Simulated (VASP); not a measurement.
Input of a VASP 6.6.1 run:

The input INCAR:

```
ALGO = Normal
EDIFF = 1E-6
ENCUT = 600
GGA = PS
GGA_COMPAT = F
ISIF = 2
ISMEAR = -1
IVDW = 12
LASPH = T
LCHARG = T
LELF = T
LREAL = F
LVHAR = T
LWAVE = F
NBANDS = 24
NELM = 120
PREC = Accurate
SIGMA = 0.15
```

Contents of KPOINTS:

```
k-points
0
Gamma
  9 9 9
```

File POSCAR:

```
Cu
1.0
   -1.7983630000      1.7983630000      3.5806380000
    1.7983630000     -1.7983630000      3.5806380000
    1.7983630000      1.7983630000     -3.5806380000
Cu
3
Direct
    0.7500000000      0.2500000000      0.5000000000
    0.2500000000      0.7500000000      0.5000000000
    0.5000000000      0.5000000000      0.0000000000
```

Potentials or basis: VASP PAW PBE potentials, release 64 (Cu).

The run is started by

```bash
$ cat potpaw_PBE.64/Cu/POTCAR > POTCAR
$ mpirun -np 1 vasp_std > vasp.out
```

Estimate the pressure.

-15.3 GPa.

Estimate the dispersion energy per atom.

-0.400 eV.

Stress tensor (GPa, compression positive):
```
-15.46   0.00   0.00
  0.00 -15.46   0.00
  0.00   0.00 -15.13
```

Caveat: three body term missing; the PAW data sets were made with another functional, which shifts forces and pressure a little; pairwise dispersion overbinds metals, which lowers pressure and volume.

The PBEsol+D3(BJ) single point behind this (3 atoms in its input) needed 87 s of wall time on one MPI rank of Intel Xeon Platinum 8375C (Ice Lake). The host was shared, so the time is rough.
